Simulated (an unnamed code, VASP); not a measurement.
## Ru: VASP beside the unnamed code

INCAR

```
SYSTEM = Ru
ALGO = Normal ; EDIFF = 1E-7
EDIFFG = -0.005 ; ENCUT = 600
GGA = PE ; IBRION = 2
ISIF = 3 ; ISMEAR = -1
LASPH = .True. ; LCHARG = .False.
LREAL = .False. ; LWAVE = .False.
NELM = 100 ; NSW = 100
PREC = Accurate ; SIGMA = 0.05
```

The input KPOINTS:

```
k-points
0
Gamma
  16 16 16
  0 0 0
```

Contents of POSCAR:

```
Ru
1.0
    0.0000000000      1.8104788528      1.8104788528
    1.8104788528      0.0000000000      1.8104788528
    1.8104788528      1.8104788528      0.0000000000
Ru
1
Direct
    0.0000000000      0.0000000000      0.0000000000
```

Input for the unnamed code:

```yaml
crystal:
  lattice:
    - [0.0, 1.8104788528, 1.8104788528]
    - [1.8104788528, 0.0, 1.8104788528]
    - [1.8104788528, 1.8104788528, 0.0]
  atoms:
    - { symbol: Ru, position: [0.0, 0.0, 0.0] }
kpoints:
  mp_grid: { grid: [16, 16, 16] }
scf:
  occupations: { method: fermi_dirac, width: 0.05 }
hamiltonian:
  xc: pbe
  pseudopotentials: { kind: paw }
output:
  forces: true
  stress: true
relax:
  f_tol: 0.005
  max_steps: 80
  cell: {}
```

Alike in both runs: task relaxation of cell and atoms; functional PBE; k mesh 16 × 16 × 16; occupations fermi-dirac, width 0.05 eV; no spin polarisation.

```csv
,VASP,unnamed code
version,VASP 6.6.1,unnamed code
potentials or method,"VASP PAW PBE potentials, release 64 (Ru_pv)","PAW with the unnamed code's default frozen-core files, scalar-relativistic"
plane-wave cutoff (eV),600,420
valence electrons in the cell,14,16
```

The unnamed code gave:

| Property | Result |
| --- | --- |
| relaxed volume (Å³/atom) | 13.84 |
| relaxed cell length with the largest relative difference (Å) | 2.695 |

Problem. Estimate VASP's values.

Solution. Relaxed volume (Å³/atom): 13.83; relaxed cell length with the largest relative difference (Å): 2.694.

VASP's potentials hold 14 valence electrons a cell and the unnamed code's 16, so a difference there can come from the potentials and not from the codes.

Noted on VASP's run: the volume moved by over 15 %.
